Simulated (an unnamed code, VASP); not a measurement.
## Na4MgScP3O12: VASP beside the unnamed code

```xyz
42
Lattice="4.5356 2.6186 7.3916 -4.5356 2.6186 7.3916 0.0000 -5.2372 7.3916" Properties=species:S:1:pos:R:3 pbc="T T T"
Na    1.2198    2.6602   12.9005
Na    1.6939   -2.3865   12.9005
Na   -2.9137   -0.2738   12.9005
Na   -1.6219    2.3448    9.2047
Na    2.8416    0.2322    9.2047
Na   -1.2198   -2.5770    9.2047
Na    0.0000    0.0000   11.0304
Na    0.0000    0.0000   22.1178
Mg    0.0000    0.0000    7.7529
Mg    0.0000    0.0000   18.8403
Sc    0.0000    0.0000   14.4194
Sc    0.0000    0.0000    3.3320
P    -1.8505    2.6316   12.9637
P     3.2043    0.2868   12.9637
P    -1.3538   -2.9184   12.9637
P    -3.1818   -0.2998    9.2679
P     1.3313    2.9054    9.2679
P     1.8505   -2.6056    9.2679
O     1.8048    0.2113    6.8095
O    -0.7194   -1.6686    6.8095
O    -1.0854    1.4574    6.8095
O    -3.4502   -1.1612   10.5053
O     0.7194    3.5686   10.5053
O     2.7308   -2.4073   10.5053
O    -1.8028   -0.2187   15.3956
O     0.7120    1.6706   15.3956
O     1.0908   -1.4519   15.3956
O     3.4448    1.1667   11.6998
O    -0.7120   -3.5666   11.6998
O    -2.7328    2.3999   11.6998
O     0.9360   -1.3534    9.1330
O    -1.6401   -0.1340    9.1330
O     0.7040    1.4873    9.1330
O     3.8315   -1.1313   12.8288
O    -2.8955   -2.7526   12.8288
O    -0.9360    3.8838   12.8288
O    -0.9557    1.3451   13.0377
O     1.6428    0.1551   13.0377
O    -0.6871   -1.5002   13.0377
O    -3.8485    1.1184    9.3419
O     2.8928    2.7737    9.3419
O     0.9557   -3.8921    9.3419
```

Alike in both runs: task electric field gradients; functional PBE; k mesh 3 × 3 × 3; occupations fermi-dirac, width 0.02 eV; no spin polarisation.

|  | VASP | unnamed code |
| --- | --- | --- |
| version | VASP 6.6.1 | unnamed code |
| potentials or method | VASP PAW PBE potentials, release 64 (Na_pv, Mg, Sc_sv, P, O) | plane-wave PAW, scalar-relativistic |
| plane-wave cutoff (eV) | 520 | 420 |
| valence electrons in the cell | 256 | 288 |

VASP gave:

| Property | Result |
| --- | --- |
| gap on the k mesh at the Fermi level (eV) | 4.54 |
| pressure (GPa) | -0.4 |
| traceless stress, the component that is largest in VASP (GPa) | 0.31 |
| rms of the force components (eV/Å) | 0.122 |
| size of Vzz on the site where it differs most (V/Å²) | 85.0 |

What did the unnamed code give for the same quantities?

gap on the k mesh at the Fermi level (eV): 4.55; pressure (GPa): -0.1; traceless stress, the component that is largest in VASP (GPa): 0.35; rms of the force components (eV/Å): 0.134; size of Vzz on the site where it differs most (V/Å²): 87.4.

Atom by atom the forces differ by 0.035 eV/Å (rms over components). With one functional, cell and mesh, what is left measures potentials, basis and numerics. VASP's potentials hold 256 valence electrons a cell and the unnamed code's 288, so a difference there can come from the potentials and not from the codes.

Time and hardware:

|  | VASP | unnamed code |
| --- | --- | --- |
| wall time | not given | 115 s |
| run on | 1 MPI rank | 1 thread |
| processor | Intel Xeon Platinum 8481C (Sapphire Rapids) | Arm Neoverse V2 |
| GPUs | 1 NVIDIA H100 GPU | none |
| launch command | `mpirun -np 1 vasp_std > vasp.out` | `dft run input.yaml --threads 1 --pin off --max-ram 2560MiB --backend cpu --events-out ev --progress --plain --runs-dir out` |

Each time is that of a single run on a host shared with other jobs, which can slow it. A time includes anything else that the run computed. The unnamed code was a development build.
